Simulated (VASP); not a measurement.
ScPt, 2 atoms in the cell. It takes space group P4/mmm (No. 123, tetragonal). The conventional cell has a = 3.205 Å, b = 3.205 Å, c = 3.270 Å, α = 90.00°, β = 90.00°, γ = 90.00°. Within 3.7 Å of Sc (site symmetry 4/mmm) lie 8 Pt at 2.79 Å and 6 Sc at 3.20 to 3.27 Å. Pt (site symmetry 4/mmm) has 8 Sc at 2.79 Å and 6 Pt at 3.20 to 3.27 Å within 3.7 Å.  This cell differs from its parent crystal: equal xx and yy strain of -2 %.

| Property | Result |
| --- | --- |
| Program | VASP 6.6.1 |
| Task | electric field gradients |
| Functional | LDA |
| Potentials or basis | VASP PAW LDA potentials, release 64 (Sc_sv, Pt) |
| Cutoff | 400 eV |
| k mesh | 10 × 10 × 10 |
| Occupations | fermi-dirac, width 0.05 eV |
| Spin | no spin polarisation |
| Dipole correction | no |
| Further INCAR settings | ALGO = Normal; EDIFF = 1e-08; NBANDS = 18 |

Potentials or basis: VASP PAW LDA potentials, release 64 (Sc_sv, Pt).

Command:

```sh
$ cat potpaw_LDA.64/Sc_sv/POTCAR potpaw_LDA.64/Pt/POTCAR > POTCAR
$ mpirun -np 1 vasp_std > vasp.out
```

Hardware: 1 thread of Intel(R) Xeon(R) Processor (Emerald Rapids) (shared host).

**Question.** Estimate the wall time of this run.

**Answer.** It took 39 s on 1 thread of Intel(R) Xeon(R) Processor (Emerald Rapids), with other jobs on the host, peak memory 0.17 GiB. Counts: scf iterations 15, k points 126.
